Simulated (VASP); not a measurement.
Rh, 1 atom in the cell. The structure is cubic, space group Fm-3m (No. 225). The conventional cell has a = 3.704 Å, b = 3.704 Å, c = 3.704 Å, α = 90.00°, β = 90.00°, γ = 90.00°. Rh (site symmetry m-3m) has 12 Rh at 2.62 Å within 3.5 Å. 

| Property | Result |
| --- | --- |
| Program | VASP 6.6.1 |
| Task | single point |
| Functional | LDA |
| Potentials or basis | VASP PAW LDA potentials, release 64 (Rh_pv) |
| Cutoff | 500 eV |
| k mesh | 20 × 20 × 20 |
| Occupations | fermi-dirac, width 0.15 eV |
| Spin | no spin polarisation |
| Dipole correction | no |
| Further INCAR settings | ALGO = Normal; EDIFF = 1e-06; NBANDS = 14 |

Potentials or basis: VASP PAW LDA potentials, release 64 (Rh_pv).

Command:

```sh
$ cat potpaw_LDA.64/Rh_pv/POTCAR > POTCAR
$ mpirun -np 1 vasp_std > vasp.out
```

Hardware: 1 thread of Intel Xeon 8481C, on a shared host.

**Question.** How long does it take, and how much memory?

**Answer.** Run time: 35 s on 1 thread of Intel Xeon 8481C, with other jobs on the host, peak memory 0.15 GiB. Counts: scf iterations 11, k points 256.
